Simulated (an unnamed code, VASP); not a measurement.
**Li in VASP and in the unnamed code**

Contents of INCAR:

```
SYSTEM = Li
ALGO = Normal
EDIFF = 1E-6
EDIFFG = -0.01
ENCUT = 600
GGA = PE
IBRION = 2
ISIF = 3
ISMEAR = 0
LASPH = .True.
LCHARG = .False.
LREAL = .False.
LWAVE = .False.
NELM = 100
NSW = 100
PREC = Accurate
SIGMA = 0.1
```

The input KPOINTS:

```
k-points
0
Gamma
  8 8 8
  0 0 0
```

The input POSCAR:

```
Li
1.0
    5.1200000000      0.0000000000      0.0000000000
    0.0000000000      5.1200000000      0.0000000000
    0.0000000000      0.0000000000      5.1200000000
Li
7
Direct
    0.5000000000      0.5000000000      0.0000000000
    0.0000000000      0.5000000000      0.5000000000
    0.5000000000      0.0000000000      0.5000000000
    0.5000000000      0.5000000000      0.5000000000
    0.5000000000      0.0000000000      0.0000000000
    0.0000000000      0.5000000000      0.0000000000
    0.0000000000      0.0000000000      0.5000000000
```

Input for the unnamed code:

```yaml
crystal:
  lattice:
    - [5.12, 0.0, 0.0]
    - [0.0, 5.12, 0.0]
    - [0.0, 0.0, 5.12]
  atoms:
    - { symbol: Li, position: [0.5, 0.5, 0.0] }
    - { symbol: Li, position: [0.0, 0.5, 0.5] }
    - { symbol: Li, position: [0.5, 0.0, 0.5] }
    - { symbol: Li, position: [0.5, 0.5, 0.5] }
    - { symbol: Li, position: [0.5, 0.0, 0.0] }
    - { symbol: Li, position: [0.0, 0.5, 0.0] }
    - { symbol: Li, position: [0.0, 0.0, 0.5] }
basis:
  ecutwfc: 420
kpoints:
  mp_grid: { grid: [8, 8, 8] }
hamiltonian:
  xc: pbe
scf:
  occupations: { method: gaussian, width: 0.1 }
output:
  forces: true
  stress: true
  eigenvalues: true
  write_density: true
  write_potential: true
  elf: true
  volumetric_format: npy
relax:
  adjacent_minimum: "off"
  f_tol: 0.01
  max_steps: 80
  cell: { stress_tol: 0.05 }
```

Alike in both runs: task relaxation of cell and atoms; functional PBE; k mesh 8 × 8 × 8; occupations gaussian, width 0.1 eV; no spin polarisation.

|  | VASP | unnamed code |
| --- | --- | --- |
| version | VASP 6.6.1 | unnamed code |
| potentials or method | VASP PAW PBE potentials, release 64 (Li_sv), cutoff 600 eV | scalar-relativistic, plane waves, PAW |
| valence electrons in the cell | 21 | 21 |

The unnamed code gave:

| Property | Result |
| --- | --- |
| gap on the k mesh at the Fermi level, each at its own relaxed structure (eV) | none |
| relaxed volume (Å³/atom) | 22.65 |
| relaxed cell length with the largest relative difference (Å) | 5.413 |

Q: Which values does VASP return?

A: gap on the k mesh at the Fermi level, each at its own relaxed structure (eV): none; relaxed volume (Å³/atom): 22.55; relaxed cell length with the largest relative difference (Å): 5.405.

A gap of «none» marks a metal or a gap that the smearing closes.

Noted on VASP's run: the cutoff is short for stress, so the pressure is rough; the volume moved by over 15 %; too few bands were computed for a metal, which touches its energy and stress.

Time and hardware:

|  | VASP | unnamed code |
| --- | --- | --- |
| wall time | not given | 32 s |
| run on | 1 core | 1 thread |
| processor | Intel Xeon Platinum 8259CL (Skylake/Cascade Lake) | Intel Xeon Platinum 8259CL (Skylake/Cascade Lake) |
| launch command | `mpirun -np 1 vasp_std > vasp.out` | `dft run input.yaml --threads 1 --pin off --max-ram 2048MiB --backend cpu --events-out ev --progress --plain --runs-dir out` |

Each run was timed once on a shared host, so it is rough. The unnamed code's time covers its whole relaxation, of 5 steps. The unnamed code was a development build. These times show the scale of the cost.
